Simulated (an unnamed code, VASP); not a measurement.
Two plane-wave programs on Ge5W

```xyz
6
Lattice="5.0373 0.0000 0.0000 -2.5187 4.3624 0.0000 0.0000 0.0000 5.2555" Properties=species:S:1:pos:R:3 pbc="T T T"
Ge    0.0000    2.9083    0.0000
Ge    2.5187    1.4541    0.0000
Ge    2.5187    0.0000    2.6277
Ge    1.2593    2.1812    2.6277
Ge   -1.2593    2.1812    2.6277
W     0.0000    0.0000    0.0000
```

Change from the starting cell: species swapped into the CeIr5 type (P6/mmm, No. 191).

Alike in both runs: functional PBE; k mesh 12 × 12 × 8; occupations gaussian, width 0.1 eV; no spin polarisation.

The unnamed code relaxed the structure, and its values are those at the end. VASP's run is a single point on that final structure, the one shown.

```csv
,VASP,unnamed code
version,VASP 6.6.1,unnamed code
potentials or method,"VASP PAW PBE potentials, release 64 (Ge_d, W_sv)","scalar-relativistic, plane waves, PAW"
plane-wave cutoff (eV),520,420
valence electrons in the cell,84,84
```

|  | VASP | unnamed code | unnamed code less VASP |
| --- | --- | --- | --- |
| gap on the k mesh at the Fermi level (eV) | none | none | - |
| pressure (GPa) | 0.0 | 0.0 | -0.04 |

A gap of «none» marks a metal or a gap that the smearing closes.

Spin-orbit coupling is off throughout.

Run times:

|  | unnamed code | VASP |
| --- | --- | --- |
| wall time | 5.5 min | not given |
| run on | 1 thread | 1 core |
| processor | Intel Xeon at 2.7 GHz | Intel Xeon Platinum 8259CL (Skylake/Cascade Lake) |
| launch command | `dft run input.yaml --threads 1 --pin off --max-ram 2560MiB --backend cpu --events-out ev --progress --plain --runs-dir out` | `mpirun -np 1 vasp_std > vasp.out` |

Each run was timed once on a shared host, so it is rough. The unnamed code's time covers its whole relaxation, of 10 steps. The unnamed code was a development build. These times show the scale of the cost.
